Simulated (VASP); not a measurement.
Input of a VASP 6.6.1 run:

INCAR

```
PREC = Accurate
ENCUT = 500
EDIFF = 1E-6
ISMEAR = -1
SIGMA = 0.1
LREAL = F
LASPH = T
NELM = 200
ALGO = Normal
ISIF = 2
LWAVE = F
LCHARG = F
ISPIN = 2
MAGMOM = 4 0
LORBIT = 11
LMAXMIX = 4
GGA = PS
IVDW = 13
NBANDS = 23
GGA_COMPAT = F
```

The input KPOINTS:

```
regular mesh
0
Gamma
  8 8 8
```

File POSCAR:

```
MnAu
1.0
    3.1887250000      0.0000000000      0.0000000000
    0.0000000000      3.1887250000      0.0000000000
    0.0000000000      0.0000000000      3.3098630000
Mn Au
1 1
Direct
    0.5000000000      0.5000000000      0.5000000000
    0.0000000000      0.0000000000      0.0000000000
```

Potentials or basis: VASP PAW PBE potentials, release 64 (Mn_pv, Au).

The run is started by

```bash
$ cat potpaw_PBE.64/Mn_pv/POTCAR potpaw_PBE.64/Au/POTCAR > POTCAR
$ mpirun -np 1 vasp_std > vasp.out
```

What does it give for the net moment?

4.12 μB per cell.

Estimate the site moments.

Mn +3.90; Au +0.06 μB.

Stress tensor (GPa, compression positive):
```
28.56  0.00  0.00
 0.00 28.56  0.00
 0.00  0.00 23.69
```

Caveat: the cell stands under pressure; the PAW data sets were made with another functional, which shifts forces and pressure a little.

Cost: the PBEsol+D4 single point behind this (2 atoms in its input) needed 67 s of wall time on one MPI rank of Intel Xeon (Emerald Rapids). The host was shared, so the time is rough.
